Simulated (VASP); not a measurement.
# Sr (Fm-3m) in VASP: a series of runs

Sr is run at these levels: LDA; tasks: single point.

Program: VASP 6.6.1. These are calculated values, not measurements. Logs are shortened: lines on timing, memory, paths and dates and some standing lists are left out, and cuts for length are marked.

### Step 1. The cell of the first run

Symmetry: Fm-3m, No. 225, cubic system. Conventional cell: a = 5.694 Å, b = 5.694 Å, c = 5.694 Å, α = 90.00°, β = 90.00°, γ = 90.00°. Sr (site symmetry m-3m) has 12 Sr at 4.03 Å within 5.3 Å.

### Step 2. Single point, LDA (46.16 Å³/atom)

File INCAR:

```
SYSTEM = Sr
PREC = Accurate ; ENCUT = 520
EDIFF = 1E-6 ; ISMEAR = -1
SIGMA = 0.05 ; LREAL = .False.
LASPH = .True. ; NELM = 80
ALGO = Normal ; ISIF = 2
LWAVE = .False. ; LCHARG = .False.
GGA = CA ; NBANDS = 11
```

File KPOINTS:

```
Automatic mesh
0
Gamma
  13 13 13
  0 0 0
```

File POSCAR:

```
Sr
1.0
    0.0000000000      2.8472169528      2.8472169528
    2.8472169528      0.0000000000      2.8472169528
    2.8472169528      2.8472169528      0.0000000000
Sr
1
Direct
    0.0000000000      0.0000000000      0.0000000000
```

Potentials or basis: VASP PAW LDA potentials, release 64 (Sr_sv).

Launch:

```
$ cat potpaw_LDA.64/Sr_sv/POTCAR > POTCAR
$ mpirun -np 1 vasp_std > vasp.out
```

OUTCAR:

```text
SYSTEM = Sr
   PREC = Accurate
   ENCUT = 520
   EDIFF = 1E-6
   ISMEAR = -1
   LREAL = .False.
   LASPH = .True.
   NELM = 80
   ISIF = 2
   GGA = CA

 ion  position               nearest neighbor table
   1  0.000  0.000  0.000-

  LATTYP: Found a face centered cubic cell.
 ALAT       =     5.6944339056

  Lattice vectors:

 A1 = (   0.0000000000,   2.8472169528,   2.8472169528)
 A2 = (   2.8472169528,   0.0000000000,   2.8472169528)
 A3 = (   2.8472169528,   2.8472169528,   0.0000000000)

Analysis of symmetry for initial positions (statically):
=====================================================================
 Subroutine PRICEL returns:
 Original cell was already a primitive cell.

 Routine SETGRP: Setting up the symmetry group for a
 face centered cubic supercell.

 Subroutine GETGRP returns: Found 48 space group operations
 (whereof 48 operations were pure point group operations)
 out of a pool of 48 trial point group operations.

The static configuration has the point symmetry O_h .

Analysis of symmetry for dynamics (positions and initial velocities):
=====================================================================
 Subroutine PRICEL returns:
 Original cell was already a primitive cell.

 Routine SETGRP: Setting up the symmetry group for a
 face centered cubic supercell.

 Subroutine GETGRP returns: Found 48 space group operations
 (whereof 48 operations were pure point group operations)
 out of a pool of 48 trial point group operations.

The dynamic configuration has the point symmetry O_h .

 Subroutine INISYM returns: Found 48 space group operations
 (whereof 48 operations are pure point group operations),
 and found     1 'primitive' translations

----------------------------------------------------------------------------------------

                                     Primitive cell

  volume of cell :      46.1628

  direct lattice vectors                    reciprocal lattice vectors
     0.000000000  2.847216953  2.847216953    -0.175610081  0.175610081  0.175610081
     2.847216953  0.000000000  2.847216953     0.175610081 -0.175610081  0.175610081
     2.847216953  2.847216953  0.000000000     0.175610081  0.175610081 -0.175610081

  length of vectors
     4.026572830  4.026572830  4.026572830     0.304165583  0.304165583  0.304165583

  position of ions in fractional coordinates (direct lattice)
     0.000000000  0.000000000  0.000000000

  ion indices of the primitive-cell ions
   primitive index   ion index
                 1           1

----------------------------------------------------------------------------------------

 KPOINTS: Automatic mesh

Automatic generation of k-mesh.
 Grid dimensions read from file:
 generate k-points for:   13   13   13

 Generating k-lattice:

  Cartesian coordinates                     Fractional coordinates (reciprocal lattice)
    -0.013508468  0.013508468  0.013508468     0.076923077  0.000000000  0.000000000
     0.013508468 -0.013508468  0.013508468     0.000000000  0.076923077  0.000000000
     0.013508468  0.013508468 -0.013508468     0.000000000  0.000000000  0.076923077

  Length of vectors
     0.023397353  0.023397353  0.023397353

  Shift w.r.t. Gamma in fractional coordinates (k-lattice)
     0.000000000  0.000000000  0.000000000

 Subroutine IBZKPT returns following result:
 ===========================================

 Found     84 irreducible k-points:

 Following reciprocal coordinates:
            Coordinates               Weight
  0.000000  0.000000  0.000000      1.000000
  0.076923  0.000000  0.000000      8.000000
  0.153846  0.000000  0.000000      8.000000
  0.230769  0.000000  0.000000      8.000000
  0.307692  0.000000  0.000000      8.000000
  0.384615  0.000000  0.000000      8.000000
[... 16 lines left out ...]
  0.384615  0.153846  0.000000     24.000000
  0.461538  0.153846  0.000000     24.000000
 [... further k-points ...]
   k-points           NKPTS =     84   k-points in BZ     NKDIM =     84   number of bands    NBANDS=     11
   number of dos      NEDOS =    301   number of ions     NIONS =      1
   total plane-waves  NPLWV =  27000
   dimension x,y,z NGX =    30 NGY =   30 NGZ =   30
   dimension x,y,z NGXF=    60 NGYF=   60 NGZF=   60
   ions per type =               1
   NGX,Y,Z   is equivalent  to a cutoff of  12.39, 12.39, 12.39 a.u.
   NGXF,Y,Z  is equivalent  to a cutoff of  24.77, 24.77, 24.77 a.u.
 SYSTEM =  Sr
   PREC   = accura    normal or accurate (medium, high low for compatibility)
   ISTART =      0    job   : 0-new  1-cont  2-samecut
   ICHARG =      2    charge: 1-file 2-atom 10-const
   ISPIN  =      1    spin polarized calculation?
   LNONCOLLINEAR =      F non collinear calculations
   LSORBIT =      F    spin-orbit coupling
   LASPH  =      T    aspherical Exc in radial PAW
   ENCUT  =  520.0 eV  38.22 Ry    6.18 a.u.   7.49  7.49  7.49*2*pi/ulx,y,z
   NELM   =     80;   NELMIN=  2; NELMDL= -5     # of ELM steps
   EDIFF  = 0.1E-05   stopping-criterion for ELM
   LREAL  =      F    real-space projection
   EDIFFG = 0.1E-04   stopping-criterion for IOM
   NSW    =      0    number of steps for IOM
   IBRION =     -1    ionic relax: 0-MD 1-quasi-New 2-CG
   NFREE  =      0    steps in history (QN), initial steepest desc. (CG)
   ISIF   =      2    stress and relaxation
   ISYM   =      2    0-nonsym 1-usesym 2-fastsym
   POTIM  = 0.5000    time-step for ionic-motion
   TEBEG  =    0.0;   TEEND  =   0.0 temperature during run
   PSTRESS=    0.0 pullay stress
   NELECT =      10.0000    total number of electrons
   NUPDOWN=      -1.0000    fix difference up-down
   EMIN   =  10.00;   EMAX   =-10.00  energy-range for DOS
   EFERMI =   0.00;   METHOD = LEGACY
   ISMEAR =    -1;   SIGMA  =   0.05  broadening in eV -4-tet -1-fermi 0-gaus
   EFERMI_NEDOS =   21; number of points for ismear=-14 and -15
   IALGO  =     38    algorithm
   IMIX   =      4    mixing-type and parameters
     AMIX     =   0.40;   BMIX     =  1.00
     AMIX_MAG =   1.60;   BMIX_MAG =  1.00
  volume/ion in A,a.u.               =      46.16       311.52
  Fermi-wavevector in a.u.,A,eV,Ry     =   0.983205  1.857989 13.152656  0.966693
  Thomas-Fermi vector in A             =   2.114346
   LORBIT       =      0    0 simple, 1 ext, 2 COOP (PROOUT), +10 PAW based schemes
   GGA     = CA    functional components
   LHFCALC =     F    Hartree Fock is set to
   AEXX    =    0.0000 exact exchange contribution
   IVDW    =     0    specifies the selected vdW correction
   LEPSILON=     F    determine dielectric tensor
   LRPA    =     F    only Hartree local field effects (RPA)
 non-spin polarized calculation
  energy-cutoff  :      520.00
  volume of cell :       46.16
 maximum number of plane-waves:      1266
 NGX is ok and might be reduce to    30

 number of electron      10.0000000 magnetization

 Free energy of the ion-electron system (eV)
  ---------------------------------------------------
  ext. energy  EPLUGINS =         0.00000000
  ---------------------------------------------------
  free energy    TOTEN  =        -1.89563676 eV

  energy without entropy =       -1.88774218  energy(sigma->0) =       -1.89168947

 E-fermi :   2.0802     XC(G=0):  -8.1253

 val. band max:        2.0627084461   @ k =  -0.3846   0.3077   0.0000
 cond. band min:       2.1349996047   @ k =  -0.3846   0.3077   0.0769
 fundamental gap:      0.0722911587
 Fermi energy:         2.0802296215

 k-point     1 :       0.0000    0.0000    0.0000
  band No.  band energies     occupation
      1     -34.0814      2.00000
      2     -16.0152      2.00000
      3     -16.0152      2.00000
      4     -16.0152      2.00000
      5      -1.8619      2.00000
      6       4.4791      0.00000
      7       4.4791      0.00000
      8       4.4791      0.00000
      9       6.2414      0.00000
     10       6.2414      0.00000
     11       9.7710      0.00000

 k-point     2 :       0.0769    0.0000    0.0000
  band No.  band energies     occupation
      1     -34.0796      2.00000
      2     -16.0374      2.00000
      3     -16.0181      2.00000
      4     -16.0181      2.00000
      5      -1.7471      2.00000
      6       4.3107      0.00000
      7       4.5348      0.00000
      8       4.5348      0.00000
      9       6.1648      0.00000
     10       6.1648      0.00000
     11      10.0669      0.00000

 k-point     3 :       0.1538    0.0000    0.0000
  band No.  band energies     occupation
      1     -34.0744      2.00000
      2     -16.0983      2.00000
      3     -16.0259      2.00000
      4     -16.0259      2.00000
      5      -1.4158      2.00000
      6       3.9104      0.00000
      7       4.6535      0.00000
      8       4.6535      0.00000
      9       6.0375      0.00000
     10       6.0375      0.00000
     11      10.4705      0.00000

 k-point     4 :       0.2308    0.0000    0.0000
  band No.  band energies     occupation
      1     -34.0671      2.00000
      2     -16.1824      2.00000
      3     -16.0368      2.00000
      4     -16.0368      2.00000
      5      -0.9072      2.00000
      6       3.4482      0.00000
      7       4.6853      0.00000
      8       4.6853      0.00000
      9       6.1063      0.00000
     10       6.1063      0.00000
     11       9.8124      0.00000

 k-point     5 :       0.3077    0.0000    0.0000
  band No.  band energies     occupation
      1     -34.0594      2.00000
      2     -16.2696      2.00000
      3     -16.0484      2.00000
      4     -16.0484      2.00000
      5      -0.2921      2.00000
      6       3.0284      0.00000
      7       4.5619      0.00000
      8       4.5619      0.00000
      9       6.4896      0.00000
     10       6.4896      0.00000
     11       9.2217      0.00000
[... 211 lines left out ...]
 k-point    21 :       0.2308    0.1538    0.0000
  band No.  band energies     occupation
      1     -34.0666      2.00000
      2     -16.1502      2.00000
      3     -16.0579      2.00000
      4     -16.0552      2.00000
      5      -0.8917      2.00000
      6       3.4285      0.00000
      7       4.6620      0.00000
      8       4.9527      0.00000
      9       5.2451      0.00000
     10       6.5972      0.00000
     11      11.1387      0.00000

 k-point    22 :       0.3077    0.1538    0.0000
  band No.  band energies     occupation
      1     -34.0597      2.00000
      2     -16.2217      2.00000
      3     -16.0708      2.00000
      4     -16.0690      2.00000
      5      -0.3599      2.00000
      6       3.0987      0.00000
      7       4.2419      0.00000
      8       4.9799      0.00000
      9       5.7066      0.00000
     10       6.8600      0.00000
     11      10.3424      0.00000

 k-point    23 :       0.3846    0.1538    0.0000
  band No.  band energies     occupation
      1     -34.0530      2.00000
      2     -16.2895      2.00000
      3     -16.0867      2.00000
      4     -16.0799      2.00000
      5       0.2568      2.00000
      6       2.7842      0.00000
      7       3.9396      0.00000
      8       4.8740      0.00000
      9       6.3123      0.00000
     10       7.2718      0.00000
     11       9.4646      0.00000

 k-point    24 :       0.4615    0.1538    0.0000
  band No.  band energies     occupation
      1     -34.0480      2.00000
      2     -16.3381      2.00000
      3     -16.1046      2.00000
      4     -16.0831      2.00000
      5       0.8441      2.00000
      6       2.4931      0.00052
      7       3.8039      0.00000
      8       4.7380      0.00000
      9       6.9617      0.00000
     10       7.5717      0.00000
     11       8.6637      0.00000

 [... further k-points ...]

------------------------ aborting loop because EDIFF is reached ----------------------------------------

  FORCE on cell =-STRESS in cart. coord.  units (eV):
  Direction    XX          YY          ZZ          XY          YZ          ZX
  --------------------------------------------------------------------------------------
  -------------------------------------------------------------------------------------
  Total        0.2263036      0.2263036      0.2263036      0.0000000     -0.0000000     -0.0000000
  in kB        7.8543531      7.8543531      7.8543531      0.0000000     -0.0000000     -0.0000000
  external PRESSURE =       7.8543531 kB  Pullay stress =       0.0000000 kB

 VOLUME and BASIS-vectors are now :
 -----------------------------------------------------------------------------
  energy-cutoff  :      520.00
  volume of cell :       46.16
      direct lattice vectors                 reciprocal lattice vectors
     0.000000000  2.847216953  2.847216953    -0.175610081  0.175610081  0.175610081
     2.847216953  0.000000000  2.847216953     0.175610081 -0.175610081  0.175610081
     2.847216953  2.847216953  0.000000000     0.175610081  0.175610081 -0.175610081

 POSITION                                       TOTAL-FORCE (eV/Angst)
 -----------------------------------------------------------------------------------
      0.00000      0.00000      0.00000         0.000000     -0.000000     -0.000000
 -----------------------------------------------------------------------------------
    total drift:                               -0.000000     -0.000000     -0.000000

  FREE ENERGIE OF THE ION-ELECTRON SYSTEM (eV)
  ---------------------------------------------------
  free  energy   TOTEN  =        -1.8956367561 eV

  energy  without entropy=       -1.8877421778  energy(sigma->0) =       -1.89168947
```

Run time: 42 s. Hardware: 1 thread of Oxide Virtual Turin-like, shared host; peak memory 0.14 GiB.

What came out:

| Item | Value |
| --- | --- |
| Free energy | -1.8956 eV |
| Pressure | 0.8 GPa |

### Step 3. Single point, LDA (46.16 Å³/atom)

File INCAR:

```
PREC = Accurate
ENCUT = 520
EDIFF = 1E-6
ISMEAR = -1
SIGMA = 0.05
LREAL = False
LASPH = True
NELM = 100
ALGO = Normal
ISIF = 2
LWAVE = False
LCHARG = False
NBANDS = 11
```

File KPOINTS:

```
regular mesh
0
Gamma
  13 13 13
```

POSCAR is that of step 2.

Potentials or basis: VASP PAW LDA potentials, release 64 (Sr_sv).

Launch:

```
$ cat potpaw_LDA.64/Sr_sv/POTCAR > POTCAR
$ mpirun -np 1 vasp_std > vasp.out
```

Run time: 41 s. Hardware: 1 thread of Oxide Virtual Turin-like, shared host; peak memory 0.14 GiB.

It converged, with:

```yaml
Free_energy: -1.8956 eV
Pressure: 0.8 GPa
```

Levels at points of the mesh, in eV from the Fermi level:
```csv
k point,band 3,band 4,band 5,band 6,band 7,band 8
"(0.00, 0.00, 0.00)",-18.10,-18.10,-3.94,2.40,2.40,2.40
```

### Step 4. Single point, LDA

This run uses another cell than the first one, of 48.59 Å³/atom.

File INCAR:

```
ALGO = Normal
EDIFF = 1E-7
ENCUT = 520
ISIF = 2
ISMEAR = -1
LASPH = True
LCHARG = False
LREAL = False
LWAVE = False
NBANDS = 11
NELM = 100
PREC = Accurate
SIGMA = 0.05
```

File KPOINTS:

```
k-points
0
Gamma
  13 13 13
```

File POSCAR:

```
Sr
1.0
    0.0000000000      2.8963165491      2.8963165491
    2.8963165491      0.0000000000      2.8963165491
    2.8963165491      2.8963165491      0.0000000000
Sr
1
Direct
    0.0000000000      0.0000000000      0.0000000000
```

Launch:

```
$ cat potpaw_LDA.64/Sr_sv/POTCAR > POTCAR
$ mpirun -np 1 vasp_std > vasp.out
```

Run time: 38 s. Hardware: 1 thread of Oxide Virtual Turin-like, shared host; peak memory 0.14 GiB.

It converged, with:

- Free energy: -1.9015 eV
- Pressure: 0.0 GPa

Levels at points of the mesh, in eV from the Fermi level:
| k point | band 1 | band 2 | band 3 | band 4 | band 5 | band 6 | band 7 | band 8 | band 9 | band 10 |
| --- | --- | --- | --- | --- | --- | --- | --- | --- | --- | --- |
| (0.00, 0.00, 0.00) | -36.26 | -18.21 | -18.21 | -18.21 | -3.87 | 2.34 | 2.34 | 2.34 | 4.01 | 4.01 |
